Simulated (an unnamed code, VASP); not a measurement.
# HfO2: VASP beside the unnamed code

File POSCAR:

```
HfO2
1.0
    4.8382036340      0.0000000000      0.0000000000
    0.0000000000      4.8382036340      0.0000000000
    0.3864417500      0.0000000000      3.2203479163
Hf O
2 4
Direct
    0.0000000000      0.0000000000      0.0000000000
    0.5000000000      0.5000000000      0.5000000000
    0.1971631298      0.8068197158      0.4857338257
    0.3028368702      0.3068197158      0.0142661743
    0.6971631298      0.6931802842     -0.0142661743
    0.8028368702      0.1931802842      0.5142661743
```

INCAR.step1

```
SYSTEM = HfO2
ALGO = Normal ; EDIFF = 1E-4
ENCUT = 520 ; GGA = PE
ISMEAR = 0 ; KPAR = 4
LASPH = .True. ; LCHARG = .False.
LREAL = .False. ; LWAVE = .True.
NELM = 60 ; PREC = Accurate
SIGMA = 0.02
```

The input INCAR.step2:

```
SYSTEM = HfO2
ALGO = Normal ; EDIFF = 1E-7
EDIFFG = -0.008 ; ENCUT = 520
IBRION = 2 ; ISIF = 2
ISMEAR = 0 ; ISTART = 1
KPAR = 4 ; LASPH = .True.
LCHARG = .False. ; LMIXTAU = .True.
LREAL = .False. ; LWAVE = .False.
METAGGA = R2SCAN ; NELM = 60
NSW = 60 ; PREC = Accurate
SIGMA = 0.02
```

Contents of KPOINTS:

```
k-points
0
Gamma
  6 6 8
  0 0 0
```

Input for the unnamed code:

```yaml
crystal:
  lattice:
    - [4.838203634, 0.0, 0.0]
    - [0.0, 4.838203634, 0.0]
    - [0.38644175, 0.0, 3.2203479163]
  atoms:
    - { symbol: Hf, position: [0.0, 0.0, 0.0] }
    - { symbol: Hf, position: [0.5, 0.5, 0.5] }
    - { symbol: O, position: [0.1971631298, 0.8068197158, 0.4857338257] }
    - { symbol: O, position: [0.3028368702, 0.3068197158, 0.0142661743] }
    - { symbol: O, position: [0.6971631298, 0.6931802842, -0.0142661743] }
    - { symbol: O, position: [0.8028368702, 0.1931802842, 0.5142661743] }
basis:
  ecutwfc: 500
kpoints:
  mp_grid: { grid: [6, 6, 8] }
hamiltonian:
  xc: r2scan
scf:
  occupations: { method: gaussian, width: 0.02 }
output:
  forces: true
  stress: true
  eigenvalues: true
relax:
  adjacent_minimum: "off"
  f_tol: 0.008
  max_steps: 40
```

Change from the starting cell: shear of c along a, cell held, atoms relaxed: +12.0 %.

Alike in both runs: task relaxation of the atoms; functional r2SCAN; k mesh 6 × 6 × 8; occupations gaussian, width 0.02 eV; no spin polarisation.

```csv
,VASP,unnamed code
version,VASP 6.6.1,unnamed code
potentials or method,"VASP PAW PBE potentials, release 64 (Hf_pv, O)","scalar-relativistic, plane waves, PAW"
plane-wave cutoff (eV),520,500
valence electrons in the cell,44,76
```

|  | VASP | unnamed code | unnamed code less VASP |
| --- | --- | --- | --- |
| gap on the k mesh at the Fermi level, each at its own relaxed structure (eV) | 4.15 | 4.19 | +0.039 |

VASP's potentials were made for PBE, not for r2SCAN. VASP's potentials hold 44 valence electrons a cell and the unnamed code's 76, so a difference there can come from the potentials and not from the codes. The unnamed code's warnings: stress scf threshold loose.

Neither program's run includes spin-orbit coupling.

Cost of the runs:

|  | VASP | unnamed code |
| --- | --- | --- |
| wall time | not given | 82 s |
| run on | 4 cores (one MPI rank each) | 1 thread |
| processor | Intel Xeon Platinum 8259CL (Skylake/Cascade Lake) | Intel Xeon 6975P-C (Granite Rapids) |
| launch command | `mpirun -np 4 vasp_std > vasp.out` | `dft run input.yaml --threads 1 --pin off --max-ram 2560MiB --backend cpu --events-out ev --progress --plain --runs-dir out` |

Each run was timed once on a shared host, so it is rough. The unnamed code's time covers its whole relaxation, of 5 steps. The unnamed code was a development build. These times show the scale of the cost.
